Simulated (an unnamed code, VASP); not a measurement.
# BN in VASP and in the unnamed code

INCAR

```
SYSTEM = BN
PREC = Accurate
ENCUT = 520
EDIFF = 1E-7
ISMEAR = 0
SIGMA = 0.05
LREAL = .False.
LASPH = .True.
NELM = 80
ALGO = Normal
ISIF = 2
LWAVE = .False.
LCHARG = .True.
LELF = .True.
LVHAR = .True.
NBANDS = 16
```

The input KPOINTS:

```
regular mesh
0
Gamma
  12 12 4
  0 0 0
```

POSCAR

```
BN
1.0
    2.4484706050      0.0000000000      0.0000000000
   -1.2242353025      2.1204377444      0.0000000000
    0.0000000000      0.0000000000      6.5472103978
B N
2 2
Direct
    0.3333333333      0.6666666667      0.2500000000
    0.6666666667      0.3333333333      0.7500000000
    0.3333333333      0.6666666667      0.7500000000
    0.6666666667      0.3333333333      0.2500000000
```

Input for the unnamed code:

```yaml
crystal:
  lattice:
    - [2.448470605, 0.0, 0.0]
    - [-1.2242353025, 2.1204377444, 0.0]
    - [0.0, 0.0, 6.5472103978]
  atoms:
    - { symbol: B, position: [0.3333333333, 0.6666666667, 0.25] }
    - { symbol: B, position: [0.6666666667, 0.3333333333, 0.75] }
    - { symbol: "N", position: [0.3333333333, 0.6666666667, 0.75] }
    - { symbol: "N", position: [0.6666666667, 0.3333333333, 0.25] }
basis:
  ecutwfc: 520.0
kpoints:
  mp_grid: { grid: [12, 12, 4] }
hamiltonian:
  xc: lda
  pseudopotentials: { kind: paw, paw: { folder: soft_1 } }
scf:
  occupations: { method: gaussian, width: 0.05 }
output:
  forces: true
  stress: true
  eigenvalues: true
```

Alike in both runs: task single point; functional LDA; k mesh 12 × 12 × 4; occupations gaussian, width 0.05 eV; no spin polarisation.

|  | VASP | unnamed code |
| --- | --- | --- |
| version | VASP 6.6.1 | unnamed code |
| potentials or method | VASP PAW LDA potentials, release 64 (B, N), cutoff 520 eV | scalar-relativistic, plane waves, PAW |
| valence electrons in the cell | 16 | 16 |

VASP gave:

```
gap on the k mesh at the Fermi level (eV)                     : 4.15
least direct gap on the mesh (eV)                             : 4.63
pressure (GPa)                                                : 13.6
traceless stress, the component that is largest in VASP (GPa) : -14.00
```

Question: Which values does the unnamed code return?

Answer: gap on the k mesh at the Fermi level (eV): 4.17; least direct gap on the mesh (eV): 4.64; pressure (GPa): 13.0; traceless stress, the component that is largest in VASP (GPa): -13.17.

LDA's correlation is that of Perdew and Zunger in VASP and of Perdew and Wang (1992) in the unnamed code.

Cost of the runs:

|  | VASP | unnamed code |
| --- | --- | --- |
| wall time | not given | 1.4 s |
| run on | 1 core | 1 thread |
| processor | AMD EPYC 7R13 | Intel Xeon 6975P-C (Granite Rapids) |
| launch command | `mpirun -np 1 vasp_std > vasp.out` | `dft run input.yaml --threads 1 --pin off --max-ram 2048MiB --backend cpu --events-out ev --progress --plain --runs-dir out` |

Each run was timed once on a shared host, so it is rough. A run may also have computed things that aren't shown. The unnamed code was a development build. These times show the scale of the cost.
